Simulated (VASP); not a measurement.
Sc2Si2PtAu, 6 atoms in the cell. The typed cell holds 6 atoms: a = 4.061 Å, b = 4.056 Å, c = 6.529 Å, α = 90.17°, β = 89.70°, γ = 120.11°. 

- Program: VASP 6.6.1
- Task: single point
- Functional: PBE
- Potentials or basis: VASP PAW PBE potentials, release 64 (Sc_sv, Au, Pt, Si)
- Cutoff: 400 eV
- k mesh: 4 × 4 × 3
- Occupations: fermi-dirac, width 0.05 eV
- Spin: no spin polarisation
- Dipole correction: no
- Further INCAR settings: ALGO = Normal; EDIFF = 1e-06; NBANDS = 34

Potentials or basis: VASP PAW PBE potentials, release 64 (Sc_sv, Au, Pt, Si).

The run is started by

```sh
$ cat potpaw_PBE.64/Sc_sv/POTCAR potpaw_PBE.64/Au/POTCAR potpaw_PBE.64/Pt/POTCAR potpaw_PBE.64/Si/POTCAR > POTCAR
$ mpirun -np 1 vasp_std > vasp.out
```

Hardware: 1 thread of Intel Xeon 8259CL, with other jobs on the host.

Task: Estimate the wall time of this run.

Result: Run time: 2 min on 1 thread of Intel Xeon 8259CL, with other jobs on the host, peak memory 0.22 GiB. Counts: scf iterations 15, k points 26.
